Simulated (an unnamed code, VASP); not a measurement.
## Two plane-wave programs on MgI2

POSCAR

```
MgI2
1.0
    3.9909245373      0.0000000000      0.0000000000
   -1.9954622686      3.4562420339      0.0000000000
    0.0000000000      0.0000000000      6.5983922245
Mg I
1 2
Direct
    0.0000000000      0.0000000000      0.0000000000
    0.3333333333      0.6666666667      0.2561112938
    0.6666666667      0.3333333333      0.7438887062
```

File INCAR.step1:

```
  PREC = Accurate
  ENCUT = 520
  ISMEAR = 0
  SIGMA = 0.01
  LREAL = F
  LASPH = T
  NELM = 80
  NBANDS = 15
  GGA = PE
  ALGO = Normal
  EDIFF = 1E-4
  LWAVE = T
  LCHARG = F
```

The input INCAR.step2:

```
  PREC = Accurate
  ENCUT = 520
  EDIFF = 1E-6
  ISMEAR = 0
  SIGMA = 0.01
  LREAL = F
  LASPH = T
  NELM = 80
  ALGO = Normal
  ISIF = 2
  LWAVE = F
  LCHARG = T
  METAGGA = R2SCAN
  LMIXTAU = T
  LELF = T
  LVHAR = T
  NBANDS = 15
  ISTART = 1
```

File KPOINTS:

```
regular mesh
0
Gamma
  12 12 4
```

Input for the unnamed code:

```yaml
crystal:
  lattice:
    - [3.9909245373, 0.0, 0.0]
    - [-1.9954622686, 3.4562420339, 0.0]
    - [0.0, 0.0, 6.5983922245]
  atoms:
    - { symbol: Mg, position: [0.0, 0.0, 0.0] }
    - { symbol: I, position: [0.3333333333, 0.6666666667, 0.2561112938] }
    - { symbol: I, position: [0.6666666667, 0.3333333333, 0.7438887062] }
kpoints:
  mp_grid: { grid: [12, 12, 4] }
  band_path:
    path:
      - [0.0, 0.0, 0.0]
      - [0.5, 0.0, 0.0]
      - [0.3333333333, 0.3333333333, 0.0]
      - [0.0, 0.0, 0.5]
      - [0.5, 0.0, 0.5]
      - [0.3333333333, 0.3333333333, 0.5]
      - [0.0, 0.458333, 0.325521]
    npoints: 1
hamiltonian:
  xc: r2scan
scf:
  occupations: { method: fixed }
  n_extra_bands: 4
output:
  forces: true
  stress: true
  eigenvalues: true
```

Change from the starting cell: hydrostatic strain -4.0%.

Alike in both runs: task single point; functional r2SCAN; k mesh 12 × 12 × 4; no spin polarisation.

|  | VASP | unnamed code |
| --- | --- | --- |
| version | VASP 6.6.1 | unnamed code |
| potentials or method | VASP PAW PBE potentials, release 64 (Mg, I) | plane waves, PAW |
| plane-wave cutoff (eV) | 520 | 500 |
| occupations | gaussian, width 0.01 eV | fixed |
| valence electrons in the cell | 16 | 44 |

The unnamed code gave:

```
gap on the k mesh at the Fermi level (eV)                     : 4.11
pressure (GPa)                                                : 4.2
traceless stress, the component that is largest in VASP (GPa) : -0.86
rms of the force components (eV/Å)                            : 0.015
```

Problem. Estimate VASP's values.

Solution. gap on the k mesh at the Fermi level (eV): 4.08; pressure (GPa): 4.1; traceless stress, the component that is largest in VASP (GPa): -0.86; rms of the force components (eV/Å): 0.024.

VASP's potentials were made for PBE, not for r2SCAN. Atom by atom the forces differ by 0.008 eV/Å (rms over components). VASP's potentials hold 16 valence electrons a cell and the unnamed code's 44, so a difference there can come from the potentials and not from the codes.

Spin-orbit coupling is off throughout.

Time and hardware:

|  | unnamed code | VASP |
| --- | --- | --- |
| wall time | 12 s | not given |
| run on | 4 threads | 1 core |
| processor | Intel Xeon at 2.5 GHz (Skylake/Cascade Lake) | virtual AMD Turin |
| launch command | `dft run input.yaml --threads 4 --pin off --max-ram 4608MiB --backend cpu --events-out ev --progress --plain --runs-dir out` | `mpirun -np 1 vasp_std > vasp.out` |

Each time is that of a single run on a shared host, so it is rough. A time includes anything else that the run computed. The unnamed code was a development build.
